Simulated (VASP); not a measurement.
# Mg2GeN2 (R3m) in VASP: further runs

The runs below take Mg2GeN2 through single point, with PBE.

Everything below comes from runs of VASP 6.6.1. Logs are shortened: lines on timing, memory, paths and dates and some standing lists are left out, and cuts for length are marked.

## Step 1: The cell of the first run

Symmetry: R3m, No. 160, trigonal system. Conventional cell: a = 3.184 Å, b = 3.184 Å, c = 23.336 Å, α = 90.00°, β = 90.00°, γ = 120.00°. Within 2.8 Å of Mg (site symmetry 3m) lie 3 N at 2.10 Å and 3 Mg at 2.76 Å and 1 Ge at 2.77 Å. Mg (site symmetry 3m) has 4 N at 2.09 to 2.11 Å and 3 Mg at 2.76 Å within 2.8 Å. Ge (site symmetry 3m) has 3 N at 2.03 Å and 1 Mg at 2.77 Å within 2.8 Å. Within 2.8 Å of N (site symmetry 3m) lie 6 Mg at 2.10 to 2.11 Å. N (site symmetry 3m) has 3 Ge at 2.03 Å and 1 Mg at 2.09 Å within 2.7 Å.

## Step 2: Single point, PBE

Contents of INCAR:

```
SYSTEM = Mg2GeN2
PREC = Accurate
ENCUT = 600
EDIFF = 1E-6
ISMEAR = 0
SIGMA = 0.1
LREAL = .False.
LASPH = .True.
NELM = 120
ALGO = Normal
ISIF = 2
LWAVE = .False.
LCHARG = .False.
GGA = PE
NBANDS = 22
GGA_COMPAT = .False.
```

Contents of KPOINTS:

```
Automatic mesh
0
Gamma
  6 6 6
  0 0 0
```

Contents of POSCAR:

```
Mg2GeN2
1.0
    1.5919230019      0.9190971737      7.7785253990
   -1.5919230019      0.9190971737      7.7785253990
    0.0000000000     -1.8381943473      7.7785253990
Mg Ge N
2 1 2
Direct
    0.5073183925      0.5073183925      0.5073183925
    0.9288645991      0.9288645991      0.9288645991
    0.3885656091      0.3885656091      0.3885656091
    0.2177978118      0.2177978118      0.2177978118
    0.0185986942      0.0185986942      0.0185986942
```

Potentials or basis: VASP PAW PBE potentials, release 64 (Mg, Ge_d, N).

On the command line:

```
$ cat potpaw_PBE.64/Mg/POTCAR potpaw_PBE.64/Ge_d/POTCAR potpaw_PBE.64/N/POTCAR > POTCAR
$ mpirun -np 1 vasp_std > vasp.out
```

OUTCAR:

```text
SYSTEM = Mg2GeN2
   PREC = Accurate
   ENCUT = 600
   EDIFF = 1E-6
   ISMEAR = 0
   LREAL = .False.
   LASPH = .True.
   NELM = 120
   ISIF = 2
   GGA = PE

 ion  position               nearest neighbor table
   1  0.507  0.507  0.507-   4 2.10   4 2.10   4 2.10   2 2.76   2 2.76   2 2.76   3 2.77
   2  0.929  0.929  0.929-   5 2.09   4 2.11   4 2.11   4 2.11   1 2.76   1 2.76   1 2.76
   3  0.389  0.389  0.389-   5 2.03   5 2.03   5 2.03   1 2.77
   4  0.218  0.218  0.218-   1 2.10   1 2.10   1 2.10   2 2.11   2 2.11   2 2.11
   5  0.019  0.019  0.019-   3 2.03   3 2.03   3 2.03   2 2.09

  LATTYP: Found a trigonal (rhomboedric) cell.
 ALAT       =     7.9927727255
 COS(alpha) =     0.9206623772

  Lattice vectors:

 A1 = (   1.5919230019,   0.9190971737,   7.7785253990)
 A2 = (  -1.5919230019,   0.9190971737,   7.7785253990)
 A3 = (   0.0000000000,  -1.8381943473,   7.7785253990)

Analysis of symmetry for initial positions (statically):
=====================================================================
 Subroutine PRICEL returns:
 Original cell was already a primitive cell.

 Routine SETGRP: Setting up the symmetry group for a
 trigonal (rhombohedral) supercell.

 Subroutine GETGRP returns: Found  6 space group operations
 (whereof  6 operations were pure point group operations)
 out of a pool of 12 trial point group operations.

The static configuration has the point symmetry C_3v.

Analysis of symmetry for dynamics (positions and initial velocities):
=====================================================================
 Subroutine PRICEL returns:
 Original cell was already a primitive cell.

 Routine SETGRP: Setting up the symmetry group for a
 trigonal (rhombohedral) supercell.

 Subroutine GETGRP returns: Found  6 space group operations
 (whereof  6 operations were pure point group operations)
 out of a pool of 12 trial point group operations.

The dynamic configuration has the point symmetry C_3v.

 Subroutine INISYM returns: Found  6 space group operations
 (whereof  6 operations are pure point group operations),
 and found     1 'primitive' translations

----------------------------------------------------------------------------------------

                                     Primitive cell

  volume of cell :      68.2861

  direct lattice vectors                    reciprocal lattice vectors
     1.591923002  0.919097174  7.778525399     0.314085543  0.181337373  0.042853024
    -1.591923002  0.919097174  7.778525399    -0.314085543  0.181337373  0.042853024
     0.000000000 -1.838194347  7.778525399     0.000000000 -0.362674745  0.042853024

  length of vectors
     7.992772726  7.992772726  7.992772725     0.365197690  0.365197690  0.365197690

  position of ions in fractional coordinates (direct lattice)
     0.507318392  0.507318392  0.507318392
     0.928864599  0.928864599  0.928864599
     0.388565609  0.388565609  0.388565609
     0.217797812  0.217797812  0.217797812
     0.018598694  0.018598694  0.018598694

  ion indices of the primitive-cell ions
   primitive index   ion index
                 1           1
                 2           2
                 3           3
                 4           4
                 5           5

----------------------------------------------------------------------------------------

 KPOINTS: Automatic mesh

Automatic generation of k-mesh.
 Grid dimensions read from file:
 generate k-points for:    6    6    6

 Generating k-lattice:

  Cartesian coordinates                     Fractional coordinates (reciprocal lattice)
     0.052347590  0.030222895  0.007142171     0.166666667  0.000000000  0.000000000
    -0.052347590  0.030222895  0.007142171     0.000000000  0.166666667  0.000000000
     0.000000000 -0.060445791  0.007142171     0.000000000  0.000000000  0.166666667

  Length of vectors
     0.060866282  0.060866282  0.060866282

  Shift w.r.t. Gamma in fractional coordinates (k-lattice)
     0.000000000  0.000000000  0.000000000

 Subroutine IBZKPT returns following result:
 ===========================================

 Found     32 irreducible k-points:

 Following reciprocal coordinates:
            Coordinates               Weight
  0.000000  0.000000  0.000000      1.000000
  0.166667 -0.000000  0.000000      6.000000
  0.333333 -0.000000  0.000000      6.000000
  0.500000 -0.000000  0.000000      3.000000
  0.166667  0.166667  0.000000      6.000000
  0.333333  0.166667  0.000000     12.000000
[... 16 lines left out ...]
  0.500000  0.500000  0.166667      6.000000
 -0.333333  0.500000  0.166667     12.000000
 [... further k-points ...]
   k-points           NKPTS =     32   k-points in BZ     NKDIM =     32   number of bands    NBANDS=     22
   number of dos      NEDOS =    301   number of ions     NIONS =      5
   total plane-waves  NPLWV = 262144
   dimension x,y,z NGX =    64 NGY =   64 NGZ =   64
   dimension x,y,z NGXF=   128 NGYF=  128 NGZF=  128
   ions per type =               2   1   2
   NGX,Y,Z   is equivalent  to a cutoff of  13.31, 13.31, 13.31 a.u.
   NGXF,Y,Z  is equivalent  to a cutoff of  26.62, 26.62, 26.62 a.u.
 SYSTEM =  Mg2GeN2
   PREC   = accura    normal or accurate (medium, high low for compatibility)
   ISTART =      0    job   : 0-new  1-cont  2-samecut
   ICHARG =      2    charge: 1-file 2-atom 10-const
   ISPIN  =      1    spin polarized calculation?
   LNONCOLLINEAR =      F non collinear calculations
   LSORBIT =      F    spin-orbit coupling
   LASPH  =      T    aspherical Exc in radial PAW
   ENCUT  =  600.0 eV  44.10 Ry    6.64 a.u.  15.96 15.96 15.96*2*pi/ulx,y,z
   NELM   =    120;   NELMIN=  2; NELMDL= -5     # of ELM steps
   EDIFF  = 0.1E-05   stopping-criterion for ELM
   LREAL  =      F    real-space projection
   EDIFFG = 0.1E-04   stopping-criterion for IOM
   NSW    =      0    number of steps for IOM
   IBRION =     -1    ionic relax: 0-MD 1-quasi-New 2-CG
   NFREE  =      0    steps in history (QN), initial steepest desc. (CG)
   ISIF   =      2    stress and relaxation
   ISYM   =      2    0-nonsym 1-usesym 2-fastsym
   POTIM  = 0.5000    time-step for ionic-motion
   TEBEG  =    0.0;   TEEND  =   0.0 temperature during run
   PSTRESS=    0.0 pullay stress
   NELECT =      28.0000    total number of electrons
   NUPDOWN=      -1.0000    fix difference up-down
   EMIN   =  10.00;   EMAX   =-10.00  energy-range for DOS
   EFERMI =   0.00;   METHOD = LEGACY
   ISMEAR =     0;   SIGMA  =   0.10  broadening in eV -4-tet -1-fermi 0-gaus
   EFERMI_NEDOS =   21; number of points for ismear=-14 and -15
   IALGO  =     38    algorithm
   IMIX   =      4    mixing-type and parameters
     AMIX     =   0.40;   BMIX     =  1.00
     AMIX_MAG =   1.60;   BMIX_MAG =  1.00
  volume/ion in A,a.u.               =      13.66        92.16
  Fermi-wavevector in a.u.,A,eV,Ry     =   1.216233  2.298347 20.126052  1.479223
  Thomas-Fermi vector in A             =   2.351594
   LORBIT       =      0    0 simple, 1 ext, 2 COOP (PROOUT), +10 PAW based schemes
   GGA     = PE    functional components
   LHFCALC =     F    Hartree Fock is set to
   AEXX    =    0.0000 exact exchange contribution
   IVDW    =     0    specifies the selected vdW correction
   LEPSILON=     F    determine dielectric tensor
   LRPA    =     F    only Hartree local field effects (RPA)
 non-spin polarized calculation
 Gauss-broadening in eV      SIGMA  =   0.10
  energy-cutoff  :      600.00
  volume of cell :       68.29
 maximum number of plane-waves:      2298
   NGX = 31   NGY = 31   NGZ = 31

 number of electron      28.0000002 magnetization

 Free energy of the ion-electron system (eV)
  ---------------------------------------------------
  ext. energy  EPLUGINS =         0.00000000
  ---------------------------------------------------
  free energy    TOTEN  =       -26.63224524 eV

  energy without entropy =      -26.63224524  energy(sigma->0) =      -26.63224524

 E-fermi :   4.4344     XC(G=0): -10.1300

 val. band max:        3.9629663560   @ k =   0.5000   0.5000   0.5000
 cond. band min:       4.8384723783   @ k =   0.5000   0.5000   0.5000
 fundamental gap:      0.8755060223
 Fermi energy:         4.4344428285

 k-point     1 :       0.0000    0.0000    0.0000
  band No.  band energies     occupation
      1     -20.3595      2.00000
      2     -20.3595      2.00000
      3     -20.2717      2.00000
      4     -20.2452      2.00000
      5     -20.2452      2.00000
      6     -12.1466      2.00000
[... 14 lines left out ...]
     21      15.9143      0.00000
     22      15.9143      0.00000

 k-point     2 :       0.1667   -0.0000    0.0000
  band No.  band energies     occupation
      1     -20.3699      2.00000
      2     -20.3445      2.00000
      3     -20.2626      2.00000
      4     -20.2511      2.00000
      5     -20.2471      2.00000
      6     -11.7792      2.00000
[... 14 lines left out ...]
     21      14.0632      0.00000
     22      15.3807      0.00000

 k-point     3 :       0.3333   -0.0000    0.0000
  band No.  band energies     occupation
      1     -20.3920      2.00000
      2     -20.3147      2.00000
      3     -20.2743      2.00000
      4     -20.2504      2.00000
      5     -20.2321      2.00000
      6     -10.8406      2.00000
[... 14 lines left out ...]
     21      12.7820      0.00000
     22      14.1288      0.00000

 k-point     4 :       0.5000   -0.0000    0.0000
  band No.  band energies     occupation
      1     -20.4034      2.00000
      2     -20.3002      2.00000
      3     -20.2823      2.00000
      4     -20.2515      2.00000
      5     -20.2201      2.00000
      6     -10.1726      2.00000
[... 14 lines left out ...]
     21      12.3682      0.00000
     22      14.2163      0.00000

 k-point     5 :       0.1667    0.1667    0.0000
  band No.  band energies     occupation
      1     -20.3699      2.00000
      2     -20.3445      2.00000
      3     -20.2626      2.00000
      4     -20.2511      2.00000
      5     -20.2471      2.00000
      6     -11.7789      2.00000
[... 14 lines left out ...]
     21      14.2146      0.00000
     22      14.9059      0.00000

 k-point     6 :       0.3333    0.1667    0.0000
  band No.  band energies     occupation
      1     -20.3802      2.00000
      2     -20.3284      2.00000
      3     -20.2681      2.00000
      4     -20.2519      2.00000
      5     -20.2379      2.00000
      6     -11.1156      2.00000
[... 14 lines left out ...]
     21      13.4929      0.00000
     22      13.8402      0.00000

 k-point     7 :       0.5000    0.1667    0.0000
  band No.  band energies     occupation
      1     -20.3899      2.00000
      2     -20.3128      2.00000
      3     -20.2764      2.00000
      4     -20.2564      2.00000
      5     -20.2225      2.00000
      6     -10.2121      2.00000
[... 324 lines left out ...]
      6     -11.1144      2.00000
[... 14 lines left out ...]
     21      13.4104      0.00000
     22      13.8721      0.00000

 k-point    21 :      -0.3333    0.3333    0.1667
  band No.  band energies     occupation
      1     -20.3899      2.00000
      2     -20.3128      2.00000
      3     -20.2764      2.00000
      4     -20.2564      2.00000
      5     -20.2225      2.00000
      6     -10.2116      2.00000
[... 14 lines left out ...]
     21      13.2944      0.00000
     22      13.7110      0.00000

 k-point    22 :      -0.1667    0.3333    0.1667
  band No.  band energies     occupation
      1     -20.3899      2.00000
      2     -20.3128      2.00000
      3     -20.2764      2.00000
      4     -20.2564      2.00000
      5     -20.2225      2.00000
      6     -10.2122      2.00000
[... 14 lines left out ...]
     21      13.2545      0.00000
     22      13.6328      0.00000

 k-point    23 :       0.5000    0.5000    0.1667
  band No.  band energies     occupation
      1     -20.3920      2.00000
      2     -20.3147      2.00000
      3     -20.2743      2.00000
      4     -20.2504      2.00000
      5     -20.2321      2.00000
      6     -10.8390      2.00000
[... 14 lines left out ...]
     21      12.8837      0.00000
     22      13.8058      0.00000

 k-point    24 :      -0.3333    0.5000    0.1667
  band No.  band energies     occupation
      1     -20.3899      2.00000
      2     -20.3128      2.00000
      3     -20.2764      2.00000
      4     -20.2564      2.00000
      5     -20.2225      2.00000
      6     -10.2114      2.00000
[... 14 lines left out ...]
     21      13.1887      0.00000
     22      13.8458      0.00000

 [... further k-points ...]
[... 5 lines left out ...]
  --------------------------------------------------------------------------------------
  -------------------------------------------------------------------------------------
  Total       -0.1119197     -0.1119197     -0.1621438      0.0000000     -0.0000000      0.0000000
  in kB       -2.6259418     -2.6259418     -3.8043364      0.0000000     -0.0000000      0.0000000
  external PRESSURE =      -3.0187400 kB  Pullay stress =       0.0000000 kB

 VOLUME and BASIS-vectors are now :
 -----------------------------------------------------------------------------
  energy-cutoff  :      600.00
  volume of cell :       68.29
      direct lattice vectors                 reciprocal lattice vectors
     1.591923002  0.919097174  7.778525399     0.314085543  0.181337373  0.042853024
    -1.591923002  0.919097174  7.778525399    -0.314085543  0.181337373  0.042853024
     0.000000000 -1.838194347  7.778525399     0.000000000 -0.362674745  0.042853024

 POSITION                                       TOTAL-FORCE (eV/Angst)
 -----------------------------------------------------------------------------------
      0.00000      0.00000     11.83857         0.000000      0.000000      0.022743
      0.00000      0.00000     21.67559         0.000000     -0.000000     -0.030846
      0.00000      0.00000      9.06740         0.000000      0.000000      0.027105
      0.00000      0.00000      5.08244         0.000000      0.000000      0.006985
      0.00000      0.00000      0.43401         0.000000     -0.000000     -0.025986
 -----------------------------------------------------------------------------------
    total drift:                                0.000000     -0.000000     -0.000736

  FREE ENERGIE OF THE ION-ELECTRON SYSTEM (eV)
  ---------------------------------------------------
  free  energy   TOTEN  =       -26.6322452377 eV

  energy  without entropy=      -26.6322452377  energy(sigma->0) =      -26.63224524
```

It took 5.1 min on 1 thread of Intel Xeon (Emerald Rapids), shared host; peak memory 0.58 GiB.

Results:

```
Free energy            : -26.6322 eV
Pressure               : -0.3 GPa
Largest force          : 0.031 eV/Å
Band gap on the k mesh : 0.88 eV
```

Forces in eV/Å, atoms in the order of the input:
```
Mg   0.000  0.000  0.023
Mg   0.000  0.000 -0.031
Ge   0.000  0.000  0.027
N    0.000  0.000  0.007
N    0.000  0.000 -0.026
```

A k mesh can miss the band edges.

## Step 3: Single point, PBE

This run uses another cell than the first one, of 12.98 Å³/atom.

Contents of INCAR:

```
SYSTEM = Mg2GeN2
ALGO     = Normal         ! electronic algorithm
EDIFF    = 1E-6           ! SCF threshold, eV
ENCUT    = 600            ! plane-wave cutoff, eV
GGA      = PE             ! functional
GGA_COMPAT= .False.      
ISIF     = 2              ! what is computed and relaxed
ISMEAR   = 0              ! smearing method
LASPH    = .True.         ! aspherical terms in the spheres
LCHARG   = .False.        ! write CHGCAR
LREAL    = .False.        ! projectors in reciprocal space
LWAVE    = .False.        ! write WAVECAR
NBANDS   = 22             ! bands
NELM     = 120            ! most SCF steps
PREC     = Accurate       ! precision mode
SIGMA    = 0.1            ! smearing width, eV
```

Contents of KPOINTS:

```
k-points
0
Gamma
  6 6 6
  0 0 0
```

Contents of POSCAR:

```
Mg2GeN2
1.0
    1.5659973659      0.9041290007      7.6425445828
   -1.5659973659      0.9041290007      7.6425445828
    0.0000000000     -1.8082580015      7.6425445828
Mg Ge N
2 1 2
Direct
    0.3723801405      0.3723801405      0.3723801405
    0.7980885829      0.7980885829      0.7980885829
    0.5890416776      0.5890416776      0.5890416776
    0.0828016159      0.0828016159      0.0828016159
    0.2144895331      0.2144895331      0.2144895331
```

Potentials or basis: VASP PAW PBE potentials, release 64 (Mg, Ge_d, N).

On the command line:

```
$ cat potpaw_PBE.64/Mg/POTCAR potpaw_PBE.64/Ge_d/POTCAR potpaw_PBE.64/N/POTCAR > POTCAR
$ mpirun -np 1 vasp_std > vasp.out
```

It took 5.1 min on 1 thread of Intel Xeon 8481C, shared host; peak memory 0.58 GiB.

Results (log left out):

- Free energy: -26.0690 eV
- Pressure: -0.2 GPa
- Largest force: 0.043 eV/Å
- Band gap on the k mesh: 0.53 eV

Forces in eV/Å, atoms in the order of the input:
```
Mg   0.000  0.000  0.043
Mg   0.000  0.000 -0.029
Ge   0.000  0.000  0.037
N    0.000  0.000 -0.008
N    0.000  0.000 -0.043
```

Stress tensor (GPa, compression positive):
```
-0.15  0.00  0.00
 0.00 -0.15  0.00
 0.00  0.00 -0.40
```

Levels at points of the mesh, in eV from the valence-band top:
```
           k point  band 11  band 12  band 13  band 14  band 15  band 16  band 17  band 18
(0.00, 0.00, 0.00)    -2.19    -2.19     0.00     0.00     1.42     3.90     6.60     6.60
(0.50, 0.00, 0.00)    -3.61    -2.61    -1.10    -0.85     0.67     3.12     4.45     5.31
(0.50, 0.50, 0.00)    -3.61    -2.03    -1.88    -0.85     1.15     2.64     3.91     6.45
(0.50, 0.50, 0.50)    -2.19    -0.69     0.00     0.00     0.53     4.46     5.89     6.60
```
